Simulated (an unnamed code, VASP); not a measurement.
## Two plane-wave programs on PbS

Contents of POSCAR:

```
PbS
1.0
    0.0000000000      2.9872327164      2.9872327164
    2.9872327164      0.0000000000      2.9872327164
    2.9872327164      2.9872327164      0.0000000000
Pb S
1 1
Direct
    0.0000000000      0.0000000000      0.0000000000
    0.5000000000      0.5000000000      0.5000000000
```

INCAR.step1

```
SYSTEM = PbS
PREC = Accurate ; ENCUT = 520
EDIFF = 1E-5 ; ISMEAR = 0
SIGMA = 0.01 ; LREAL = .FALSE.
LASPH = .TRUE. ; NELM = 80
ALGO = Normal ; ISIF = 2
LWAVE = .TRUE. ; LCHARG = .FALSE.
GGA = PE ; NBANDS = 17
```

The input INCAR.step2:

```
SYSTEM = PbS
PREC = Accurate ; ENCUT = 520
EDIFF = 1E-6 ; ISMEAR = 0
SIGMA = 0.01 ; LREAL = .FALSE.
LASPH = .TRUE. ; NELM = 80
ALGO = Normal ; ISIF = 2
LWAVE = .FALSE. ; LCHARG = .FALSE.
GGA = PE ; LHFCALC = .TRUE.
HFSCREEN = 0.2079 ; PRECFOCK = Normal
ISTART = 1 ; NBANDS = 17
```

The input KPOINTS:

```
Automatic mesh
0
G
  5 5 5
  0 0 0
```

Input for the unnamed code:

```yaml
crystal:
  lattice:
    - [0.0, 2.9872327164, 2.9872327164]
    - [2.9872327164, 0.0, 2.9872327164]
    - [2.9872327164, 2.9872327164, 0.0]
  atoms:
    - { symbol: Pb, position: [0.0, 0.0, 0.0] }
    - { symbol: S, position: [0.5, 0.5, 0.5] }
kpoints:
  mp_grid: { grid: [5, 5, 5] }
hamiltonian:
  xc: hse06
scf:
  occupations: { method: fixed }
  n_extra_bands: 4
output:
  forces: true
  stress: true
  eigenvalues: true
```

Alike in both runs: task single point; functional HSE06; k mesh 5 × 5 × 5; no spin polarisation.

```csv
,VASP,unnamed code
version,VASP 6.6.1,unnamed code
potentials or method,"VASP PAW PBE potentials, release 64 (Pb_d, S)",plane waves
plane-wave cutoff (eV),520,420
occupations,"gaussian, width 0.01 eV",fixed
valence electrons in the cell,20,20
```

VASP gave:

* pressure (GPa): -0.4

Question: Estimate the unnamed code's values.

Answer: Pressure (GPa): -0.3.

The unnamed code's warnings: stress exchange threshold loose, stress scf threshold loose.

Neither program's run includes spin-orbit coupling.

Cost of the runs:

- unnamed code: 9.8 s of wall time on 4 threads of an Arm Neoverse V1, started by `dft run input.yaml --threads 4 --pin off --max-ram 3686MiB --backend cpu --events-out ev --progress --plain --runs-dir out`.

Each run was timed once on a host shared with other jobs, which can slow it. A run may also have computed things that aren't shown. The unnamed code was a development build.
